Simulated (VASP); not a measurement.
# IrSe (Imm2) in VASP: single point with PBE

Aim: the single point of IrSe with PBE.

Program: VASP 6.6.1. These are calculated values, not measurements. Logs are shortened: lines on timing, memory, paths and dates and some standing lists are left out, and cuts for length are marked.

### 1 The cell of the first run

The structure is orthorhombic, space group Imm2 (No. 44). The conventional cell has a = 3.934 Å, b = 3.934 Å, c = 5.564 Å, α = 90.00°, β = 90.00°, γ = 90.00°. Within 3.0 Å of Ir (site symmetry mm2) lie 4 Se at 2.30 to 2.53 Å. Within 3.0 Å of Se (site symmetry mm2) lie 4 Ir at 2.30 to 2.53 Å.

### 2 Single point, PBE (atom 2 (Se) moved 0.2 Å along x)

Contents of INCAR:

```
SYSTEM = IrSe
PREC     = Accurate       ! precision mode
ENCUT    = 520            ! plane-wave cutoff, eV
EDIFF    = 1E-6           ! SCF threshold, eV
ISMEAR   = 0              ! smearing method
SIGMA    = 0.05           ! smearing width, eV
LREAL    = .False.        ! projectors in reciprocal space
LASPH    = .True.         ! aspherical terms in the spheres
NELM     = 80             ! most SCF steps
ALGO     = Normal         ! electronic algorithm
ISIF     = 2              ! what is computed and relaxed
LWAVE    = .False.        ! write WAVECAR
LCHARG   = .False.        ! write CHGCAR
GGA      = PE             ! functional
NBANDS   = 14             ! bands
```

Contents of KPOINTS:

```
Automatic mesh
0
Gamma
  10 10 10
  0 0 0
```

Contents of POSCAR:

```
IrSe
1.0
    0.0000000000      2.7820649878      2.7820649878
    2.7820649878      0.0000000000      2.7820649878
    2.7820649878      2.7820649878      0.0000000000
Ir Se
1 1
Direct
    0.0000000000      0.0000000000      0.0000000000
    0.2140554766      0.2859445234      0.2859445234
```

Potentials or basis: VASP PAW PBE potentials, release 64 (Ir, Se).

Started as:

```console
$ cat potpaw_PBE.64/Ir/POTCAR potpaw_PBE.64/Se/POTCAR > POTCAR
$ mpirun -np 1 vasp_std > vasp.out
```

OUTCAR:

```text
SYSTEM = IrSe
   PREC = Accurate
   ENCUT = 520
   EDIFF = 1E-6
   ISMEAR = 0
   LREAL = .False.
   LASPH = .True.
   NELM = 80
   ISIF = 2
   GGA = PE

 ion  position               nearest neighbor table
   1  0.000  0.000  0.000-   2 2.30   2 2.30   2 2.53   2 2.53
   2  0.214  0.286  0.286-   1 2.30   1 2.30   1 2.53   1 2.53

  LATTYP: Found a face centered cubic cell.
 ALAT       =     5.5641299756

  Lattice vectors:

 A1 = (   0.0000000000,   2.7820649878,   2.7820649878)
 A2 = (   2.7820649878,   0.0000000000,   2.7820649878)
 A3 = (   2.7820649878,   2.7820649878,   0.0000000000)

Analysis of symmetry for initial positions (statically):
=====================================================================
 Subroutine PRICEL returns:
 Original cell was already a primitive cell.

 Routine SETGRP: Setting up the symmetry group for a
 face centered cubic supercell.

 Subroutine GETGRP returns: Found  4 space group operations
 (whereof  4 operations were pure point group operations)
 out of a pool of 48 trial point group operations.

The static configuration has the point symmetry C_2v.

Analysis of symmetry for dynamics (positions and initial velocities):
=====================================================================
 Subroutine PRICEL returns:
 Original cell was already a primitive cell.

 Routine SETGRP: Setting up the symmetry group for a
 face centered cubic supercell.

 Subroutine GETGRP returns: Found  4 space group operations
 (whereof  4 operations were pure point group operations)
 out of a pool of 48 trial point group operations.

The dynamic configuration has the point symmetry C_2v.

 Subroutine INISYM returns: Found  4 space group operations
 (whereof  4 operations are pure point group operations),
 and found     1 'primitive' translations

----------------------------------------------------------------------------------------

                                     Primitive cell

  volume of cell :      43.0657

  direct lattice vectors                    reciprocal lattice vectors
     0.000000000  2.782064988  2.782064988    -0.179722617  0.179722617  0.179722617
     2.782064988  0.000000000  2.782064988     0.179722617 -0.179722617  0.179722617
     2.782064988  2.782064988  0.000000000     0.179722617  0.179722617 -0.179722617

  length of vectors
     3.934434037  3.934434037  3.934434037     0.311288704  0.311288704  0.311288704

  position of ions in fractional coordinates (direct lattice)
     0.000000000  0.000000000  0.000000000
     0.214055477  0.285944523  0.285944523

  ion indices of the primitive-cell ions
   primitive index   ion index
                 1           1
                 2           2

----------------------------------------------------------------------------------------

 KPOINTS: Automatic mesh

Automatic generation of k-mesh.
 Grid dimensions read from file:
 generate k-points for:   10   10   10

 Generating k-lattice:

  Cartesian coordinates                     Fractional coordinates (reciprocal lattice)
    -0.017972262  0.017972262  0.017972262     0.100000000  0.000000000  0.000000000
     0.017972262 -0.017972262  0.017972262     0.000000000  0.100000000  0.000000000
     0.017972262  0.017972262 -0.017972262     0.000000000  0.000000000  0.100000000

  Length of vectors
     0.031128870  0.031128870  0.031128870

  Shift w.r.t. Gamma in fractional coordinates (k-lattice)
     0.000000000  0.000000000  0.000000000

 Subroutine IBZKPT returns following result:
 ===========================================

 Found    171 irreducible k-points:

 Following reciprocal coordinates:
            Coordinates               Weight
  0.000000  0.000000  0.000000      1.000000
  0.100000  0.000000  0.000000      4.000000
  0.000000  0.100000  0.000000      4.000000
  0.200000  0.000000  0.000000      4.000000
  0.000000  0.200000  0.000000      4.000000
  0.300000  0.000000  0.000000      4.000000
[... 16 lines left out ...]
  0.000000  0.400000  0.100000      4.000000
  0.100000  0.000000  0.400000      8.000000
 [... further k-points ...]
   k-points           NKPTS =    171   k-points in BZ     NKDIM =    171   number of bands    NBANDS=     14
   number of dos      NEDOS =    301   number of ions     NIONS =      2
   total plane-waves  NPLWV =  27000
   dimension x,y,z NGX =    30 NGY =   30 NGZ =   30
   dimension x,y,z NGXF=    60 NGYF=   60 NGZF=   60
   ions per type =               1   1
   NGX,Y,Z   is equivalent  to a cutoff of  12.68, 12.68, 12.68 a.u.
   NGXF,Y,Z  is equivalent  to a cutoff of  25.35, 25.35, 25.35 a.u.
 SYSTEM =  IrSe
   PREC   = accura    normal or accurate (medium, high low for compatibility)
   ISTART =      0    job   : 0-new  1-cont  2-samecut
   ICHARG =      2    charge: 1-file 2-atom 10-const
   ISPIN  =      1    spin polarized calculation?
   LNONCOLLINEAR =      F non collinear calculations
   LSORBIT =      F    spin-orbit coupling
   LASPH  =      T    aspherical Exc in radial PAW
   ENCUT  =  520.0 eV  38.22 Ry    6.18 a.u.   7.32  7.32  7.32*2*pi/ulx,y,z
   NELM   =     80;   NELMIN=  2; NELMDL= -5     # of ELM steps
   EDIFF  = 0.1E-05   stopping-criterion for ELM
   LREAL  =      F    real-space projection
   EDIFFG = 0.1E-04   stopping-criterion for IOM
   NSW    =      0    number of steps for IOM
   IBRION =     -1    ionic relax: 0-MD 1-quasi-New 2-CG
   NFREE  =      0    steps in history (QN), initial steepest desc. (CG)
   ISIF   =      2    stress and relaxation
   ISYM   =      2    0-nonsym 1-usesym 2-fastsym
   POTIM  = 0.5000    time-step for ionic-motion
   TEBEG  =    0.0;   TEEND  =   0.0 temperature during run
   PSTRESS=    0.0 pullay stress
   NELECT =      15.0000    total number of electrons
   NUPDOWN=      -1.0000    fix difference up-down
   EMIN   =  10.00;   EMAX   =-10.00  energy-range for DOS
   EFERMI =   0.00;   METHOD = LEGACY
   ISMEAR =     0;   SIGMA  =   0.05  broadening in eV -4-tet -1-fermi 0-gaus
   EFERMI_NEDOS =   21; number of points for ismear=-14 and -15
   IALGO  =     38    algorithm
   IMIX   =      4    mixing-type and parameters
     AMIX     =   0.40;   BMIX     =  1.00
     AMIX_MAG =   1.60;   BMIX_MAG =  1.00
  volume/ion in A,a.u.               =      21.53       145.31
  Fermi-wavevector in a.u.,A,eV,Ry     =   1.151847  2.176674 18.051538  1.326751
  Thomas-Fermi vector in A             =   2.288502
   LORBIT       =      0    0 simple, 1 ext, 2 COOP (PROOUT), +10 PAW based schemes
   GGA     = PE    functional components
   LHFCALC =     F    Hartree Fock is set to
   AEXX    =    0.0000 exact exchange contribution
   IVDW    =     0    specifies the selected vdW correction
   LEPSILON=     F    determine dielectric tensor
   LRPA    =     F    only Hartree local field effects (RPA)
 non-spin polarized calculation
 Gauss-broadening in eV      SIGMA  =   0.05
  energy-cutoff  :      520.00
  volume of cell :       43.07
 maximum number of plane-waves:      1211
 NGX is ok and might be reduce to    30
   NGX = 15   NGY = 15   NGZ = 15

 number of electron      14.9999998 magnetization

 Free energy of the ion-electron system (eV)
  ---------------------------------------------------
  ext. energy  EPLUGINS =         0.00000000
  ---------------------------------------------------
  free energy    TOTEN  =       -11.55490792 eV

  energy without entropy =      -11.55286005  energy(sigma->0) =      -11.55388398

 E-fermi :   5.3525     XC(G=0): -10.4775

 val. band max:        5.3426210486   @ k =   0.1000  -0.2000  -0.2000
 cond. band min:       5.3526338613   @ k =  -0.4000  -0.2000  -0.2000
 fundamental gap:      0.0100128127
 Fermi energy:         5.3524929075

 k-point     1 :       0.0000    0.0000    0.0000
  band No.  band energies     occupation
      1     -10.2019      2.00000
      2      -0.9001      2.00000
      3      -0.5983      2.00000
      4      -0.0839      2.00000
      5       2.8536      2.00000
      6       3.0161      2.00000
      7       5.9991      0.00000
      8       7.6884      0.00000
      9       8.7374      0.00000
     10       8.8040      0.00000
     11      12.2024      0.00000
     12      12.2068      0.00000
     13      12.4845      0.00000
     14      16.6779      0.00000

 k-point     2 :       0.1000    0.0000    0.0000
  band No.  band energies     occupation
      1     -10.1374      2.00000
      2      -0.8570      2.00000
      3      -0.6397      2.00000
      4      -0.1611      2.00000
      5       2.8376      2.00000
      6       3.0134      2.00000
      7       6.1725      0.00000
      8       7.4664      0.00000
      9       8.5774      0.00000
     10       8.6580      0.00000
     11      11.8539      0.00000
     12      12.4649      0.00000
     13      12.4806      0.00000
     14      17.0993      0.00000

 k-point     3 :       0.0000    0.1000    0.0000
  band No.  band energies     occupation
      1     -10.1248      2.00000
      2      -0.9807      2.00000
      3      -0.5500      2.00000
      4      -0.0485      2.00000
      5       2.8254      2.00000
      6       2.9695      2.00000
      7       6.1563      0.00000
      8       7.6476      0.00000
      9       7.9099      0.00000
     10       8.8274      0.00000
     11      11.9087      0.00000
     12      12.5358      0.00000
     13      12.5970      0.00000
     14      17.1227      0.00000
[... 324 lines left out ...]
 k-point    23 :       0.0000    0.4000    0.1000
  band No.  band energies     occupation
      1      -9.4542      2.00000
      2      -1.4316      2.00000
      3      -0.0979      2.00000
      4       0.2113      2.00000
      5       2.7141      2.00000
      6       3.1873      2.00000
      7       3.7882      2.00000
      8       6.1916      0.00000
      9       6.2103      0.00000
     10       8.9034      0.00000
     11      12.9754      0.00000
     12      13.3295      0.00000
     13      13.4510      0.00000
     14      17.1595      0.00000

 k-point    24 :       0.1000    0.0000    0.4000
  band No.  band energies     occupation
      1      -9.4299      2.00000
      2      -1.4498      2.00000
      3       0.0629      2.00000
      4       0.1786      2.00000
      5       2.7457      2.00000
      6       3.0335      2.00000
      7       3.5919      2.00000
      8       5.8901      0.00000
      9       6.5773      0.00000
     10       9.0652      0.00000
     11      12.4213      0.00000
     12      13.2063      0.00000
     13      14.1170      0.00000
     14      16.7439      0.00000

 [... further k-points ...]

------------------------ aborting loop because EDIFF is reached ----------------------------------------

  FORCE on cell =-STRESS in cart. coord.  units (eV):
  Direction    XX          YY          ZZ          XY          YZ          ZX
  --------------------------------------------------------------------------------------
  -------------------------------------------------------------------------------------
  Total        0.3699526      1.1206429      1.1206429      0.0000000     -2.6336641      0.0000000
  in kB       13.7633718     41.6913568     41.6913568      0.0000000    -97.9803884      0.0000000
  external PRESSURE =      32.3820285 kB  Pullay stress =       0.0000000 kB

 VOLUME and BASIS-vectors are now :
 -----------------------------------------------------------------------------
  energy-cutoff  :      520.00
  volume of cell :       43.07
      direct lattice vectors                 reciprocal lattice vectors
     0.000000000  2.782064988  2.782064988    -0.179722617  0.179722617  0.179722617
     2.782064988  0.000000000  2.782064988     0.179722617 -0.179722617  0.179722617
     2.782064988  2.782064988  0.000000000     0.179722617  0.179722617 -0.179722617

 POSITION                                       TOTAL-FORCE (eV/Angst)
 -----------------------------------------------------------------------------------
      0.00000      0.00000      0.00000         2.199792      0.000000      0.000000
      1.59103      1.39103      1.39103        -2.199792     -0.000000     -0.000000
 -----------------------------------------------------------------------------------
    total drift:                                0.000091      0.000000      0.000000

  FREE ENERGIE OF THE ION-ELECTRON SYSTEM (eV)
  ---------------------------------------------------
  free  energy   TOTEN  =       -11.5549079172 eV

  energy  without entropy=      -11.5528600464  energy(sigma->0) =      -11.55388398
```

Wall time 47 s (1 thread of Intel Xeon 6975P-C (Granite Rapids), shared host); peak memory 0.26 GiB.

Results:

```
Free energy   : -11.5549 eV
Pressure      : 3.2 GPa
Largest force : 2.200 eV/Å
```

Forces on the atoms (eV/Å):
```
Ir   2.200  0.000  0.000
Se  -2.200  0.000  0.000
```

Stress tensor (GPa, compression positive):
```
 1.38  0.00  0.00
 0.00  4.17 -9.80
 0.00 -9.80  4.17
```

Levels at points of the mesh, in eV from the Fermi level:
```
           k point  band 4  band 5  band 6  band 7  band 8  band 9  band 10  band 11
(0.00, 0.00, 0.00)   -5.44   -2.50   -2.34    0.65    2.34    3.38     3.45     6.85
(0.50, 0.00, 0.00)   -5.70   -2.35   -2.00   -1.61    1.22    1.58     2.96     7.63
(0.00, 0.50, 0.00)   -5.13   -2.61   -2.20   -2.11    0.31    0.93     3.23     7.78
(0.50, 0.50, 0.00)   -4.60   -2.78   -1.95   -1.86   -1.02   -0.88     4.92     5.70
(0.00, 0.50, 0.50)   -4.12   -2.78   -1.96   -1.94   -1.35   -0.54     4.95     5.83
```

Caveat: the cell differs from its parent crystal (atom 2 (Se) moved 0.2 Å along x); spin-orbit coupling is left out, which moves the levels of the heavy elements; forces of over 1 eV/Å act on the atoms, so gaps and moduli don't describe the material at rest.
